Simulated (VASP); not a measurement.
## MoRu5: single point with PBE

The system is MoRu5.

```
Mo Ru
1.0
     4.71607    0.00000    0.00000
    -2.35803    4.08423    0.00000
     0.00000    0.00000    4.40480
Mo Ru
1 5
Direct
  0.00000 0.00000 0.00000
  0.33333 0.66667 0.00000
  0.66667 0.33333 0.00000
  0.66667 0.66667 0.50000
  0.33333 0.00000 0.50000
  0.00000 0.33333 0.50000
```

| Item | Value |
| --- | --- |
| Program | VASP 6.6.1 |
| Task | single point |
| Functional | PBE |
| Potentials or basis | VASP PAW PBE potentials, release 64 (Mo_sv, Ru_pv) |
| Cutoff | 500 eV |
| k mesh | 6 × 6 × 4 |
| Occupations | gaussian, width 0.1 eV |
| Spin | collinear spin, ferromagnetic start |
| Starting moments | [1.0, 1.0, 1.0, 1.0, 1.0, 1.0] μB |

| Item | Value |
| --- | --- |
| Pressure | -1.4 GPa |
| Largest force | 0.394 eV/Å |
| Band gap on the k mesh | zero (filled and empty bands overlap) |
| Net moment | 0.00 μB per cell |
| Valence electrons inside the program's atomic spheres | Mo 12.47; Ru 12.65, 12.64 (each value once) |

Forces in eV/Å, atoms in the order of the input:
```
Mo   0.000  0.000  0.000
Ru   0.000  0.000  0.000
Ru   0.000  0.000  0.000
Ru  -0.197 -0.341  0.000
Ru   0.394  0.000  0.000
Ru  -0.197  0.341  0.000
```

Stress tensor (GPa, compression positive):
```
 2.66  0.00  0.00
 0.00  2.66  0.00
 0.00  0.00 -9.38
```

Levels at points of the mesh, in eV from the Fermi level:
Spin up:
```
           k point  band 39  band 40  band 41  band 42  band 43  band 44  band 45  band 46  band 47  band 48
(0.00, 0.00, 0.00)    -0.82    -0.82    -0.68    -0.68     0.95     1.23     1.23     1.23     1.36     1.36
(0.50, 0.00, 0.00)    -1.21    -0.88    -0.85    -0.32     0.09     0.34     0.85     1.56     1.69     1.98
(0.00, 0.00, 0.50)    -1.96    -0.91    -0.91    -0.64    -0.64     0.78     0.78     0.99     0.99     1.24
(0.50, 0.00, 0.50)    -0.81    -0.57    -0.38     0.59     0.93     1.09     1.12     1.66     1.76     2.05
```
Spin down:
```csv
k point,band 41,band 42,band 43,band 44,band 45,band 46
"(0.00, 0.00, 0.00)",-0.68,-0.68,0.95,1.23,1.23,1.23
"(0.50, 0.00, 0.00)",-0.85,-0.32,0.09,0.34,0.85,1.56
"(0.00, 0.00, 0.50)",-0.90,-0.64,-0.64,0.78,0.78,0.99
"(0.50, 0.00, 0.50)",-0.38,0.59,0.93,1.09,1.12,1.66
```

Wall time 3.6 min on 1 thread of Oxide Virtual Turin-like Processor (shared host), peak memory 0.27 GiB.

Caveat: the stress differs along the axes, from -9 to 3 GPa.
